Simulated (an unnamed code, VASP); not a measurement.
# SrCl2 in VASP and in the unnamed code

Contents of POSCAR:

```
SrCl2
1.0
    4.4072489055      0.0000000000      0.0000000000
   -2.2036244528      3.8167895130      0.0000000000
    0.0000000000      0.0000000000      5.7717814611
Sr Cl
1 2
Direct
    0.0000000000      0.0000000000      0.0000000000
    0.3333333333      0.6666666667      0.2428889105
    0.6666666667      0.3333333333      0.7571110895
```

INCAR.step1

```
SYSTEM = SrCl2
PREC = Accurate
ENCUT = 520
EDIFF = 1E-5
ISMEAR = 0
SIGMA = 0.01
LREAL = .FALSE.
LASPH = .TRUE.
NELM = 80
ALGO = Normal
ISIF = 2
LWAVE = .TRUE.
LCHARG = .FALSE.
NBANDS = 19
GGA = PE
KPAR = 4
```

The input INCAR.step2:

```
SYSTEM = SrCl2
PREC = Accurate
ENCUT = 520
EDIFF = 1E-6
ISMEAR = 0
SIGMA = 0.01
LREAL = .FALSE.
LASPH = .TRUE.
NELM = 80
ALGO = Normal
ISIF = 2
LWAVE = .FALSE.
LCHARG = .FALSE.
GGA = PE
LHFCALC = .TRUE.
HFSCREEN = 0.2079
PRECFOCK = Normal
NBANDS = 19
ISTART = 1
KPAR = 4
```

File KPOINTS:

```
Automatic mesh
0
G
  6 6 4
  0 0 0
```

Input for the unnamed code:

```yaml
crystal:
  lattice:
    - [4.4072489055, 0.0, 0.0]
    - [-2.2036244528, 3.816789513, 0.0]
    - [0.0, 0.0, 5.7717814611]
  atoms:
    - { symbol: Sr, position: [0.0, 0.0, 0.0] }
    - { symbol: Cl, position: [0.3333333333, 0.6666666667, 0.2428889105] }
    - { symbol: Cl, position: [0.6666666667, 0.3333333333, 0.7571110895] }
kpoints:
  mp_grid: { grid: [6, 6, 4] }
  band_path:
    path:
      - [0.0, 0.0, 0.0]
      - [0.5, 0.0, 0.0]
      - [0.3333333333, 0.3333333333, 0.0]
      - [0.0, 0.0, 0.5]
      - [0.5, 0.0, 0.5]
      - [0.3333333333, 0.3333333333, 0.5]
    npoints: 1
hamiltonian:
  xc: hse06
scf:
  occupations: { method: fixed }
  n_extra_bands: 4
output:
  forces: true
  stress: true
  eigenvalues: true
```

Change from the starting cell: uniaxial_z strain +3.1%.

Alike in both runs: task single point; functional HSE06; k mesh 6 × 6 × 4; no spin polarisation.

|  | VASP | unnamed code |
| --- | --- | --- |
| version | VASP 6.6.1 | unnamed code |
| potentials or method | VASP PAW PBE potentials, release 64 (Sr_sv, Cl) | plane waves, PAW |
| plane-wave cutoff (eV) | 520 | 420 |
| occupations | gaussian, width 0.01 eV | fixed |
| valence electrons in the cell | 24 | 24 |

|  | VASP | unnamed code | unnamed code less VASP |
| --- | --- | --- | --- |
| gap on the k mesh at the Fermi level (eV) | 6.50 | 6.50 | +0.006 |
| pressure (GPa) | 0.6 | 0.5 | -0.07 |
| traceless stress, the component that is largest in VASP (GPa) | -0.07 | -0.05 | +0.029 |
| rms of the force components (eV/Å) | 0.018 | 0.027 | +0.0094 |

Atom by atom the forces differ by 0.009 eV/Å (rms over components). The unnamed code's warnings: stress exchange threshold loose, stress scf threshold loose.
